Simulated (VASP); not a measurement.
Set up this calculation in VASP 6.6.1, as the native input.

* Task: relaxation of cell and atoms
* Functional: LDA
* Potentials or basis: VASP PAW LDA potentials, release 64 (Co, Al)
* Cutoff: 600 eV
* k mesh: 14 × 14 × 14
* Occupations: gaussian, width 0.1 eV
* Spin: no spin polarisation
* Dipole correction: no
* Further INCAR settings: ALGO = Normal; EDIFF = 1e-07; IBRION = 2; EDIFFG = -0.002; NSW = 100; ISIF = 3

The structure of AlCo lies in POSCAR:

```
AlCo
1.0
    2.8200000000      0.0000000000      0.0000000000
    0.0000000000      2.8200000000      0.0000000000
    0.0000000000      0.0000000000      2.8200000000
Co Al
1 1
Direct
    0.0000000000      0.0000000000      0.0000000000
    0.5000000000      0.5000000000      0.5000000000
```

The input as run:

INCAR

```
SYSTEM = AlCo
PREC = Accurate ; ENCUT = 600
EDIFF = 1E-7 ; ISMEAR = 0
SIGMA = 0.1 ; LREAL = .False.
LASPH = .True. ; NELM = 120
ALGO = Normal ; ISIF = 3
LWAVE = .False. ; LCHARG = .False.
IBRION = 2 ; NSW = 100
EDIFFG = -0.002 ; GGA_COMPAT = .False.
NELMIN = 4
```

KPOINTS

```
regular mesh
0
Gamma
  14 14 14
  0 0 0
```

Potentials or basis: VASP PAW LDA potentials, release 64 (Co, Al).

The run is started by

```bash
$ cat potpaw_LDA.64/Co/POTCAR potpaw_LDA.64/Al/POTCAR > POTCAR
$ mpirun -np 1 vasp_std > vasp.out
```

Results of the run:

The relaxed volume is 10.92 Å³/atom. The relaxed cell is a = 2.795 Å, b = 2.795 Å, c = 2.795 Å, α = 90.00°, β = 90.00°, γ = 90.00° and the space group after relaxing (to 0.1 Å) is Pm-3m (No. 221). The energy gained by relaxing is 5.0 meV/atom, the ionic steps are 3 and the pressure after relaxing is 0.0 GPa. The band gap on the k mesh is zero (bands 6 and 7 overlap by 2.72 eV).

Caveat: the run has no spin polarisation.

It took 54 s on 1 thread of Intel Xeon 8481C, on a shared host, peak memory 0.17 GiB.
